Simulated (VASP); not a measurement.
Set up this calculation in VASP 6.6.1, as the native input.

```yaml
Task: single point
Functional: revPBE
Potentials_or_basis: VASP PAW PBE potentials, release 64 (Co)
Cutoff: 520 eV
k_mesh: 25 × 25 × 25
Occupations: fermi-dirac, width 0.1 eV
Spin: no spin polarisation
Dipole_correction: no
Further_INCAR_settings: ALGO = Normal; EDIFF = 1e-07; NBANDS = 10
```

The structure of Co lies in POSCAR:

```
Co
1.0
    0.0000000000      1.7388167297      1.7388167297
    1.7388167297      0.0000000000      1.7388167297
    1.7388167297      1.7388167297      0.0000000000
Co
1
Direct
    0.0000000000      0.0000000000      0.0000000000
```

These files were run (other wordings do the same):

INCAR

```
PREC = Accurate ; ENCUT = 520
EDIFF = 1E-7 ; ISMEAR = -1
SIGMA = 0.1 ; LREAL = F
LASPH = T ; NELM = 80
ALGO = Normal ; ISIF = 2
LWAVE = F ; LCHARG = F
GGA = RE ; NBANDS = 10
```

KPOINTS

```
Automatic mesh
0
Gamma
  25 25 25
```

Potentials or basis: VASP PAW PBE potentials, release 64 (Co).

Run with:

```console
$ cat potpaw_PBE.64/Co/POTCAR > POTCAR
$ mpirun -np 1 vasp_std > vasp.out
```

It gave:

```
Pressure : -0.6 GPa
```

Caveat: the PAW data sets were made with another functional, which shifts forces and pressure a little; the run has no spin polarisation.

It took 71 s on 1 thread of Intel Xeon 8259CL, with other jobs on the host, peak memory 0.13 GiB.
